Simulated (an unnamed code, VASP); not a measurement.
**Sc3AlP: VASP beside the unnamed code**

```xyz
10
Lattice="4.8610 0.0049 0.0014 0.0049 4.8613 0.0004 0.0029 0.0008 9.7267" Properties=species:S:1:pos:R:3 pbc="T T T"
Sc    2.4308    0.0000   -0.0067
Sc    2.4317   -0.0039    4.8614
Sc   -0.0035    2.4343   -0.0075
Sc    0.0103    2.4304    4.8613
Sc    0.0020   -0.0052    2.4320
Sc    0.0009   -0.0038    7.2957
Al    2.4321    2.4432    2.4399
Al    2.4361    2.4351    7.3048
P     0.0009    0.0046    0.0020
P     0.0005    0.0004    4.8641
```

Change from the starting cell: cell x2, atoms moved at random (sigma 0.1 Å) and cell strained at random (1.5 %), then relaxed without symmetry.

Alike in both runs: functional PBE; k mesh 4 × 4 × 2; occupations gaussian, width 0.2 eV; no spin polarisation.

The unnamed code relaxed the structure, and its values are those at the end. VASP's run is a single point on that final structure, the one shown.

|  | VASP | unnamed code |
| --- | --- | --- |
| version | VASP 6.6.1 | unnamed code |
| potentials or method | VASP PAW PBE potentials, release 64 (Sc_sv, Al, P) | scalar-relativistic, plane waves, PAW |
| plane-wave cutoff (eV) | 520 | 420 |
| valence electrons in the cell | 82 | 82 |

|  | VASP | unnamed code | unnamed code less VASP |
| --- | --- | --- | --- |
| gap on the k mesh at the Fermi level (eV) | none | none | - |
| pressure (GPa) | 0.0 | -0.1 | -0.11 |
| rms of the force components (eV/Å) | 0.007 | 0.007 | 0.0000 |

A gap of «none» marks a metal or a gap that the smearing closes.

How long it took:

|  | VASP | unnamed code |
| --- | --- | --- |
| wall time | not given | 92 s |
| run on | 1 core | 1 thread |
| processor | AMD EPYC 7R13 (Zen 3) | Intel Xeon Platinum 8259CL (Skylake/Cascade Lake) |
| launch command | `mpirun -np 1 vasp_std > vasp.out` | `dft run input.yaml --threads 1 --pin off --max-ram 2560MiB --backend cpu --events-out ev --progress --plain --runs-dir out` |

Each run was timed once on a host shared with other jobs, which can slow it. The unnamed code's time covers its whole relaxation, of 4 steps. The unnamed code was a development build. These times show the scale of the cost.
